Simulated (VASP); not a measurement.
A run of VASP 6.6.1 is set up as follows.

INCAR

```
ALGO = Normal
EDIFF = 1E-7
EDIFFG = -0.01
ENCUT = 1340
GGA = PS
GGA_COMPAT = F
IBRION = 2
ISIF = 3
ISMEAR = -1
LASPH = T
LCHARG = F
LREAL = F
LWAVE = F
NELM = 120
NELMIN = 4
NSW = 100
PREC = Accurate
SIGMA = 0.03
```

File KPOINTS:

```
k-points
0
Gamma
  8 8 8
```

POSCAR

```
CaO
1.0
    1.4380187400      0.8302405000      3.8767951600
   -1.4380187400      0.8302405000      3.8767951600
    0.0000000000     -1.6604810100      3.8767951600
Ca O
1 1
Direct
    0.9996712000      0.9996712000      0.9996712000
    0.3327618000      0.3327618000      0.3327618000
```

Potentials or basis: VASP PAW PBE potentials, release 64 (Ca_sv, O_h).

The run is started by

```sh
$ cat potpaw_PBE.64/Ca_sv/POTCAR potpaw_PBE.64/O_h/POTCAR > POTCAR
$ mpirun -np 1 vasp_std > vasp.out
```

Problem. Estimate the relaxed volume.

Solution. 17.44 Å³/atom.

Problem. What does it give for the space group after relaxing (to 0.1 Å)?

Solution. F-43m (No. 216).

Problem. What does it give for the relaxed cell?

Solution. a = 3.675 Å, b = 3.675 Å, c = 3.675 Å, α = 59.71°, β = 59.71°, γ = 59.71°.

Final structure:
```
Ca O
1.0
     1.82957    1.05630    3.00744
    -1.82957    1.05630    3.00744
     0.00000   -2.11260    3.00744
Ca O
1 1
Direct
  0.04162 0.04162 0.04162
  0.29081 0.29081 0.29081
```

Caveat: the volume moved by over 15 % at a fixed basis, so the end points are rough; the PAW data sets were made with another functional, which shifts forces and pressure a little.

Time and hardware: the PBEsol cell relaxation behind this (2 atoms in its input) took 44 min on one MPI rank of Intel Xeon 6975P-C (Granite Rapids). The host was shared with other jobs, which can slow a run.
